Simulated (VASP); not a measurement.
Wanted: the native input for a VASP 6.6.1 run.

- Task: single point
- Functional: PBE
- Potentials or basis: VASP PAW PBE potentials, release 64 (Ge_d)
- Cutoff: 520 eV
- k mesh: 4 × 4 × 2
- Occupations: gaussian, width 0.1 eV
- Spin: no spin polarisation
- Dipole correction: no
- Further INCAR settings: ALGO = Normal; EDIFF = 1e-06; NBANDS = 81

The structure of Ge lies in POSCAR:

```
Ge
1.0
    2.1038150900     -5.0771447500      0.0000000000
    2.1038150900      5.0771447500      0.0000000000
    0.0000000000      0.0000000000     11.0162387100
Ge
10
Direct
    0.7500000000      0.2500000000      0.0567419500
    0.2500000000      0.7500000000      0.9432580500
    0.0554477500      0.9445522500      0.8228388200
    0.9445522500      0.0554477500      0.1771611800
    0.4445522500      0.5554477500      0.8228388200
    0.5554477500      0.4445522500      0.1771611800
    0.5509167900      0.4490832100      0.3941002800
    0.4490832100      0.5509167900      0.6058997200
    0.9490832100      0.0509167900      0.3941002800
    0.0509167900      0.9490832100      0.6058997200
```

The cell was generated, and may not be a known phase.

One way to write it, as run:

INCAR

```
ALGO = Normal
EDIFF = 1E-6
ENCUT = 520
GGA = PE
ISIF = 2
ISMEAR = 0
LASPH = T
LCHARG = F
LREAL = F
LWAVE = F
NBANDS = 81
NELM = 80
PREC = Accurate
SIGMA = 0.1
```

KPOINTS

```
k-points
0
Gamma
  4 4 2
```

Potentials or basis: VASP PAW PBE potentials, release 64 (Ge_d).

The run is started by

```console
$ cat potpaw_PBE.64/Ge_d/POTCAR > POTCAR
$ mpirun -np 1 vasp_std > vasp.out
```

Results of the run:

```yaml
Pressure: 13.1 GPa
Largest_force: 1.980 eV/Å
Band_gap_on_the_k_mesh: zero (bands 70 and 71 overlap by 0.50 eV)
```

Caveat: the k points lie up to 0.40 Å⁻¹ apart, too coarse for converged energies and pressures of a metal; semilocal functionals underestimate gaps, and a narrow one can read as zero; forces of over 1 eV/Å act on the atoms, so gaps and moduli don't describe the material at rest.

It took 8.2 min on 1 thread of Intel(R) Xeon(R) Platinum 8259CL CPU @ 2.50GHz (Skylake/Cascade Lake), with other jobs on the host, peak memory 0.46 GiB.
